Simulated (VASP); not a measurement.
A run of VASP 6.6.1:

Contents of INCAR:

```
  ALGO = Normal
  DIPOL = 0.5 0.5 0.500
  EDIFF = 1E-6
  ENCUT = 400
  GGA = PE
  GGA_COMPAT = F
  IDIPOL = 3
  ISIF = 2
  ISMEAR = 0
  IVDW = 12
  LASPH = T
  LCHARG = F
  LDIPOL = T
  LREAL = F
  LWAVE = F
  NBANDS = 18
  NELM = 120
  NELMDL = -8
  PREC = Accurate
  SIGMA = 0.02
```

Contents of KPOINTS:

```
k-points
0
Gamma
  9 9 1
```

The input POSCAR:

```
HfS2
1.0
    3.5128934841      0.0000000000      0.0000000000
   -1.7564467420      3.0422549980      0.0000000000
    0.0000000000      0.0000000000     32.0000000000
Hf S
1 2
Direct
    0.0000000000      0.0000000000      0.5000000000
    0.3333333333      0.6666666667      0.5490625434
    0.3333333333      0.6666666667      0.4509374566
```

Potentials or basis: VASP PAW PBE potentials, release 64 (Hf_pv, S).

Command:

```console
$ cat potpaw_PBE.64/Hf_pv/POTCAR potpaw_PBE.64/S/POTCAR > POTCAR
$ mpirun -np 1 vasp_std > vasp.out
```

Hardware: 1 thread of Intel Xeon 8481C, with other jobs on the host.

Problem. Estimate the wall time of this run.

Solution. Run time: 2.1 min on 1 thread of Intel Xeon 8481C, with other jobs on the host, peak memory 0.33 GiB. Counts: scf iterations 26, k points 12.
